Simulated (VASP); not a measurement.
Wanted: the native input for a VASP 6.6.1 run.

```
Task                   : single point
Functional             : r2SCAN
Potentials or basis    : VASP PAW PBE potentials, release 64 (Os)
Cutoff                 : 520 eV
k mesh                 : 16 × 16 × 16
Occupations            : fermi-dirac, width 0.1 eV
Spin                   : no spin polarisation
Dipole correction      : no
Further INCAR settings : ALGO = Normal; EDIFF = 1e-06; NBANDS = 10
```

Os:

```
Os
1.0
    -1.55590    1.55590    1.55590
     1.55590   -1.55590    1.55590
     1.55590    1.55590   -1.55590
Os
1
Cartesian
  0.0000 0.0000 0.0000
```

This isn't the form of Os at room conditions, which is hcp.

These files were run (other wordings do the same):

POSCAR

```
Os
1.0
   -1.5559014489      1.5559014489      1.5559014489
    1.5559014489     -1.5559014489      1.5559014489
    1.5559014489      1.5559014489     -1.5559014489
Os
1
Direct
    0.0000000000      0.0000000000      0.0000000000
```

INCAR.step1

```
ALGO     = Normal         # electronic algorithm
EDIFF    = 1E-4           # SCF threshold, eV
ENCUT    = 520            # plane-wave cutoff, eV
GGA      = PE             # functional
ISMEAR   = -1             # smearing method
LASPH    = T              # aspherical terms in the spheres
LCHARG   = F              # write CHGCAR
LREAL    = F              # projectors in reciprocal space
LWAVE    = T              # write WAVECAR
NBANDS   = 10             # bands
NELM     = 60             # most SCF steps
PREC     = Accurate       # precision mode
SIGMA    = 0.1            # smearing width, eV
```

INCAR.step2

```
ALGO     = Normal         # electronic algorithm
EDIFF    = 1E-6           # SCF threshold, eV
ENCUT    = 520            # plane-wave cutoff, eV
ISIF     = 2              # what is computed and relaxed
ISMEAR   = -1             # smearing method
ISTART   = 1            
LASPH    = T              # aspherical terms in the spheres
LCHARG   = F              # write CHGCAR
LMIXTAU  = T            
LREAL    = F              # projectors in reciprocal space
LWAVE    = F              # write WAVECAR
METAGGA  = R2SCAN         # meta-GGA
NBANDS   = 10             # bands
NELM     = 60             # most SCF steps
PREC     = Accurate       # precision mode
SIGMA    = 0.1            # smearing width, eV
```

KPOINTS

```
k-points
0
Gamma
  16 16 16
```

Potentials or basis: VASP PAW PBE potentials, release 64 (Os).

The run is started by

```sh
$ cat potpaw_PBE.64/Os/POTCAR > POTCAR
$ cp INCAR.step1 INCAR
$ mpirun -np 1 vasp_std > vasp.out
$ cp INCAR.step2 INCAR
$ mpirun -np 1 vasp_std > vasp.out
```

It gave:

```yaml
Pressure: -12.7 GPa
Band_gap_on_the_k_mesh: zero (bands 4 and 5 overlap by 4.26 eV)
```

Caveat: the cell stands under tension; the PAW data sets were made with another functional, which shifts forces and pressure a little; spin-orbit coupling is left out, which moves the levels of the heavy elements.

Run time: 40 s on 1 thread of Intel Xeon 8481C, with other jobs on the host, peak memory 0.15 GiB.
